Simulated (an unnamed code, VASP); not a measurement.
## One calculation of GeS3, two programs

File INCAR:

```
  ALGO = Normal
  EDIFF = 1E-6
  EDIFFG = -0.04
  ENCUT = 600
  GGA = PE
  IBRION = 2
  ISIF = 3
  ISMEAR = 0
  LASPH = True
  LCHARG = False
  LREAL = False
  LWAVE = False
  NELM = 60
  NSW = 90
  PREC = Accurate
  SIGMA = 0.1
```

The input KPOINTS:

```
k-points
0
Gamma
  4 4 4
```

File POSCAR:

```
GeS3
1.0
    4.2916091179      0.0000000000      0.0000000000
    0.0000000000      4.2916091179      0.0000000000
    0.0000000000      0.0000000000      4.2916091179
Ge S
1 3
Direct
    0.0000000000      0.0000000000      0.0000000000
    0.0000000000      0.5000000000      0.5000000000
    0.5000000000      0.0000000000      0.5000000000
    0.5000000000      0.5000000000      0.0000000000
```

Input for the unnamed code:

```yaml
crystal:
  lattice:
    - [4.2916091179, 0.0, 0.0]
    - [0.0, 4.2916091179, 0.0]
    - [0.0, 0.0, 4.2916091179]
  atoms:
    - { symbol: Ge, position: [0.0, 0.0, 0.0] }
    - { symbol: S, position: [0.0, 0.5, 0.5] }
    - { symbol: S, position: [0.5, 0.0, 0.5] }
    - { symbol: S, position: [0.5, 0.5, 0.0] }
basis:
  ecutwfc: 420
kpoints:
  mp_grid: { grid: [4, 4, 4] }
hamiltonian:
  xc: pbe
scf:
  occupations: { method: gaussian, width: 0.1 }
  lower_state_search: "off"
output:
  forces: true
  stress: true
  eigenvalues: true
relax:
  adjacent_minimum: "off"
  f_tol: 0.04
  max_steps: 70
  cell: { stress_tol: 0.4 }
```

Alike in both runs: task relaxation of cell and atoms; functional PBE; k mesh 4 × 4 × 4; occupations gaussian, width 0.1 eV; no spin polarisation.

|  | VASP | unnamed code |
| --- | --- | --- |
| version | VASP 6.6.1 | unnamed code |
| potentials or method | VASP PAW PBE potentials, release 64 (Ge_d, S) | scalar-relativistic, plane waves, PAW |
| plane-wave cutoff (eV) | 600 | 420 |
| valence electrons in the cell | 32 | 32 |

|  | VASP | unnamed code | unnamed code less VASP |
| --- | --- | --- | --- |
| gap on the k mesh at the Fermi level, each at its own relaxed structure (eV) | none | none | - |
| relaxed volume (Å³/atom) | 17.91 | 17.95 | +0.040 |
| relaxed length of the cell vector where the two differ most in proportion (Å) | 4.153 | 4.156 | +0.0031 |

A gap of «none» marks a metal or a gap that the smearing closes.

The k mesh is coarse, so the values compare programs but aren't converged.

Run times:

|  | unnamed code | VASP |
| --- | --- | --- |
| wall time | 3.8 s | not given |
| run on | 1 thread | 1 core |
| processor | Intel Xeon 6975P-C (Granite Rapids) | Intel Xeon 6975P-C (Granite Rapids) |
| launch command | `dft run input.yaml --threads 1 --pin off --max-ram 2560MiB --backend cpu --events-out ev --progress --plain --runs-dir out` | `mpirun -np 1 vasp_std > vasp.out` |

Each time is that of a single run on a host shared with other jobs, which can slow it. The unnamed code's time covers its whole relaxation, of 4 steps. The unnamed code was a development build.
